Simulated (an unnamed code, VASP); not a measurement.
# Sc in VASP and in the unnamed code

```xyz
1
Lattice="0.0000 2.1797 2.1797 2.1797 0.0000 2.1797 2.1797 2.1797 0.0000" Properties=species:S:1:pos:R:3 pbc="T T T"
Sc    0.0000    0.0000    0.0000
```

Change from the starting cell: strain -0.040 along x and y, -0.040 along z, atoms carried along.

Alike in both runs: task single point; functional r2SCAN; k mesh 18 × 18 × 18; occupations gaussian, width 0.15 eV; no spin polarisation.

|  | VASP | unnamed code |
| --- | --- | --- |
| version | VASP 6.6.1 | unnamed code |
| potentials or method | VASP PAW PBE potentials, release 64 (Sc_sv) | scalar-relativistic, plane waves, PAW |
| plane-wave cutoff (eV) | 520 | 500 |
| valence electrons in the cell | 11 | 11 |

```tsv
	VASP	unnamed code	unnamed code less VASP
gap on the k mesh at the Fermi level (eV)	none	none	-
pressure (GPa)	13.5	13.1	-0.33
```

VASP's potentials were made for PBE, not for r2SCAN. A gap of «none» marks a metal or a gap that the smearing closes.

How long it took:

|  | VASP | unnamed code |
| --- | --- | --- |
| wall time | not given | 4.8 s |
| run on | 1 core | 1 thread |
| processor | Intel Xeon 8259CL | Arm Neoverse V1 |
| launch command | `mpirun -np 1 vasp_std > vasp.out` | `dft run input.yaml --threads 1 --pin off --max-ram 2560MiB --backend cpu --events-out ev --progress --plain --runs-dir out` |

Each time is that of a single run on a shared host, so it is rough. A time includes anything else that the run computed. The unnamed code was a development build. These times show the scale of the cost.
